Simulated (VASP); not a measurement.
Input of a VASP 6.6.1 run:

The input INCAR:

```
SYSTEM = WC
  PREC = Accurate
  ENCUT = 520
  EDIFF = 1E-7
  ISMEAR = 0
  SIGMA = 0.15
  LREAL = .FALSE.
  LASPH = .TRUE.
  NELM = 60
  ALGO = Normal
  ISIF = 2
  LWAVE = .FALSE.
  LCHARG = .FALSE.
  GGA = PS
  NBANDS = 16
```

KPOINTS

```
regular mesh
0
G
  24 24 22
  0 0 0
```

Contents of POSCAR:

```
WC
1.0
    2.8984136670      0.0000000000      0.0000000000
   -1.4492068335      2.5100998663      0.0000000000
    0.0000000000      0.0000000000      2.8276119036
W C
1 1
Direct
   -0.0006507110     -0.0013014220      0.0000000000
    0.6766264298      0.3532528595      0.5000000000
```

Potentials or basis: VASP PAW PBE potentials, release 64 (W_sv, C).

The run is started by

```bash
$ cat potpaw_PBE.64/W_sv/POTCAR potpaw_PBE.64/C/POTCAR > POTCAR
$ mpirun -np 1 vasp_std > vasp.out
```

Problem. What does it give for the band gap on the k mesh?

Solution. Zero (bands 9 and 10 overlap by 1.29 eV).

Problem. Estimate the pressure.

Solution. 1.8 GPa.

Problem. Estimate the largest force.

Solution. 0.889 eV/Å.

Stress tensor (GPa, compression positive):
```
-0.76  0.00  0.00
 0.00  4.05  0.00
 0.00  0.00  2.15
```

Caveat: the cell differs from its parent crystal (atoms displaced along a vibrational mode); the PAW data sets were made with another functional, which shifts forces and pressure a little; spin-orbit coupling is left out, which moves the levels of the heavy elements.

Cost: the PBEsol single point behind this (2 atoms in its input) took 3.7 min (wall time) on one MPI rank of Intel Xeon Platinum 8488C (Sapphire Rapids). The host was shared with other jobs, which can slow a run.
